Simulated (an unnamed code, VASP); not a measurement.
## As8Pb: VASP beside the unnamed code

Contents of INCAR:

```
ALGO = Normal ; EDIFF = 1E-6
ENCUT = 520 ; GGA = PE
ISIF = 2 ; ISMEAR = 0
IVDW = 12 ; LASPH = T
LCHARG = T ; LELF = T
LREAL = F ; LVHAR = T
LWAVE = F ; NBANDS = 37
NELM = 60 ; PREC = Accurate
SIGMA = 0.1
```

File KPOINTS:

```
k-points
0
Gamma
  3 3 4
```

Contents of POSCAR:

```
As8Pb
1.0
    7.5189980600      0.0000000000      0.0000000000
   -3.7594990300      6.5116433300      0.0000000000
    0.0000000000      0.0000000000      4.6502556600
As Pb
8 1
Direct
    0.8333333300      0.6666666700      0.1368895500
    0.8333333300      0.1666666700      0.1368895500
    0.3333333300      0.6666666700      0.1368895500
    0.3333333300      0.1666666700      0.1368895500
    0.6666666700      0.8333333300      0.8631104500
    0.6666666700      0.3333333300      0.8631104500
    0.1666666700      0.8333333300      0.8631104500
    0.1666666700      0.3333333300      0.8631104500
    0.0000000000      0.0000000000      0.5000000000
```

Input for the unnamed code:

```yaml
crystal:
  lattice:
    - [7.51899806, 0.0, 0.0]
    - [-3.75949903, 6.51164333, 0.0]
    - [0.0, 0.0, 4.65025566]
  atoms:
    - { symbol: As, position: [0.83333333, 0.66666667, 0.13688955] }
    - { symbol: As, position: [0.83333333, 0.16666667, 0.13688955] }
    - { symbol: As, position: [0.33333333, 0.66666667, 0.13688955] }
    - { symbol: As, position: [0.33333333, 0.16666667, 0.13688955] }
    - { symbol: As, position: [0.66666667, 0.83333333, 0.86311045] }
    - { symbol: As, position: [0.66666667, 0.33333333, 0.86311045] }
    - { symbol: As, position: [0.16666667, 0.83333333, 0.86311045] }
    - { symbol: As, position: [0.16666667, 0.33333333, 0.86311045] }
    - { symbol: Pb, position: [0.0, 0.0, 0.5] }
basis:
  ecutwfc: 420
kpoints:
  mp_grid: { grid: [3, 3, 4] }
hamiltonian:
  xc: pbe
  dispersion: d3bj
scf:
  occupations: { method: gaussian, width: 0.1 }
  lower_state_search: "off"
output:
  forces: true
  stress: true
  eigenvalues: true
```

Alike in both runs: task single point; functional PBE; dispersion D3(BJ); k mesh 3 × 3 × 4; occupations gaussian, width 0.1 eV; no spin polarisation.

```csv
,VASP,unnamed code
version,VASP 6.6.1,unnamed code
potentials or method,"VASP PAW PBE potentials, release 64 (As, Pb_d)","scalar-relativistic, plane waves, PAW"
plane-wave cutoff (eV),520,420
valence electrons in the cell,54,134
```

VASP gave:

* gap on the k mesh at the Fermi level (eV): none
* pressure (GPa): 4.4
* traceless stress, the component that is largest in VASP (GPa): 2.27
* rms of the force components (eV/Å): 0.449

Q: Which values does the unnamed code return?

A: gap on the k mesh at the Fermi level (eV): none; pressure (GPa): 4.1; traceless stress, the component that is largest in VASP (GPa): 2.33; rms of the force components (eV/Å): 0.443.

Atom by atom the forces differ by 0.025 eV/Å (rms over components). A gap of «none» marks a metal or a gap that the smearing closes. VASP's potentials hold 54 valence electrons a cell and the unnamed code's 134, so a difference there can come from the potentials and not from the codes.

Spin-orbit coupling is off throughout.

Time and hardware:

|  | VASP | unnamed code |
| --- | --- | --- |
| wall time | not given | 9.9 s |
| run on | 1 core | 1 thread |
| processor | Intel Xeon 6975P-C (Granite Rapids) | Arm Neoverse V2 |
| launch command | `mpirun -np 1 vasp_std > vasp.out` | `dft run input.yaml --threads 1 --pin off --max-ram 2560MiB --backend cpu --events-out ev --progress --plain --runs-dir out` |

Each time is that of a single run on a host shared with other jobs, which can slow it. A run may also have computed things that aren't shown. The unnamed code was a development build.
